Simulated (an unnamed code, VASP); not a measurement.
**Two plane-wave programs on KCl**

INCAR

```
PREC = Accurate
ENCUT = 500
EDIFF = 1E-6
ISMEAR = 0
SIGMA = 0.01
LREAL = F
LASPH = T
NELM = 120
ALGO = Normal
ISIF = 2
LWAVE = F
LCHARG = T
GGA = PE
LELF = T
LVHAR = T
NBANDS = 15
GGA_COMPAT = F
```

The input KPOINTS:

```
Automatic mesh
0
Gamma
  6 6 6
```

POSCAR

```
KCl
1.0
    0.0000000000      3.1448483172      3.1448483172
    3.1448483172      0.0000000000      3.1448483172
    3.1448483172      3.1448483172      0.0000000000
K Cl
1 1
Direct
    0.0000000000      0.0000000000      0.0000000000
    0.5000000000      0.5000000000      0.5000000000
```

Input for the unnamed code:

```yaml
crystal:
  lattice:
    - [0.0, 3.1448483172, 3.1448483172]
    - [3.1448483172, 0.0, 3.1448483172]
    - [3.1448483172, 3.1448483172, 0.0]
  atoms:
    - { symbol: K, position: [0.0, 0.0, 0.0] }
    - { symbol: Cl, position: [0.5, 0.5, 0.5] }
kpoints:
  mp_grid: { grid: [6, 6, 6] }
hamiltonian:
  xc: pbe
scf:
  occupations: { method: fixed }
output:
  optics:
    e_range: [0, 20]
    de: 0.05
    sigma: 0.1
    bands: { spectra_wanted_up_to: 20 }
    scissors: 1.311
```

Alike in both runs: task single point; functional PBE; k mesh 6 × 6 × 6; no spin polarisation.

```csv
,VASP,unnamed code
version,VASP 6.6.1,unnamed code
potentials or method,"VASP PAW PBE potentials, release 64 (K_sv, Cl)","plane waves, PAW"
plane-wave cutoff (eV),500,420
occupations,"gaussian, width 0.01 eV",fixed
valence electrons in the cell,16,16
```

|  | VASP | unnamed code | unnamed code less VASP |
| --- | --- | --- | --- |
| gap on the k mesh at the Fermi level (eV) | 5.19 | 5.19 | +0.002 |

Cost of the runs:

|  | unnamed code | VASP |
| --- | --- | --- |
| wall time | 1.7 s | not given |
| run on | 4 threads | 1 core |
| processor | Intel Xeon 6975P-C (Granite Rapids) | AMD EPYC 7R43 (Zen 3) |
| launch command | `dft run input.yaml --threads 4 --pin off --max-ram 3686MiB --backend cpu --events-out ev --progress --plain --runs-dir out` | `mpirun -np 1 vasp_std > vasp.out` |

Each run was timed once on a host shared with other jobs, which can slow it. A time includes anything else that the run computed. The unnamed code was a development build.
